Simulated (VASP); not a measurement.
## InSb: relaxation of cell and atoms with LDA

InSb:

```
CELL_PARAMETERS angstrom
0.00000 3.07351 3.07351
3.07351 0.00000 3.07351
3.07351 3.07351 0.00000
ATOMIC_POSITIONS crystal
In 0.00000 0.00000 0.00000
Sb 0.50000 0.50000 0.50000
```

```yaml
Program: VASP 6.6.1
Task: relaxation of cell and atoms
Functional: LDA
Potentials_or_basis: VASP PAW LDA potentials, release 64 (In_d, Sb)
Cutoff: 500 eV
k_mesh: 12 × 12 × 12
Occupations: gaussian, width 0.1 eV
Spin: no spin polarisation
Dipole_correction: no
Further_INCAR_settings: ALGO = Normal; EDIFF = 1e-07; IBRION = 2; EDIFFG = -0.002; NSW = 100; ISIF = 3
```

```
Relaxed volume                        : 26.78 Å³/atom
Relaxed cell                          : a = 4.231 Å, b = 4.231 Å, c = 4.231 Å, α = 60.00°, β = 60.00°, γ = 60.00°
Space group after relaxing (to 0.1 Å) : Fm-3m (No. 225)
Energy gained by relaxing             : 30.8 meV/atom
Ionic steps                           : 3
Pressure after relaxing               : 0.0 GPa
Band gap on the k mesh                : zero (bands 9 and 10 overlap by 2.99 eV)
```

The path:
| step | energy change (eV) | largest force (eV/Å) | pressure (GPa) | volume (Å³) |
| --- | --- | --- | --- | --- |
| 1 | 0.0000 | 0.0000 | -4.05 | 58.07 |
| 2 | -0.0538 | 0.0000 | 1.77 | 52.12 |
| 3 | -0.0615 | 0.0000 | 0.00 | 53.56 |

Final structure:
```
In Sb
1.0
     0.00000    2.99175    2.99175
     2.99175    0.00000    2.99175
     2.99175    2.99175    0.00000
In Sb
1 1
Direct
  0.00000 0.00000 0.00000
  0.50000 0.50000 0.50000
```

Levels at points of the mesh, in eV from the Fermi level:
```
           k point  band 6  band 7  band 8  band 9  band 10  band 11  band 12  band 13
(0.00, 0.00, 0.00)  -11.44   -0.04   -0.04   -0.04    -0.03     6.27     6.27     6.29
(0.50, 0.00, 0.00)   -9.42   -6.77    0.42    0.42     2.28     2.47     2.47     3.53
(0.50, 0.50, 0.00)   -8.58   -4.79   -3.35   -2.30    -2.30     3.20     8.70     8.70
```

Run time: 76 s on 1 thread of Intel Xeon 8259CL (shared host), peak memory 0.21 GiB.

Caveat: spin-orbit coupling is left out, which moves the levels of the heavy elements.
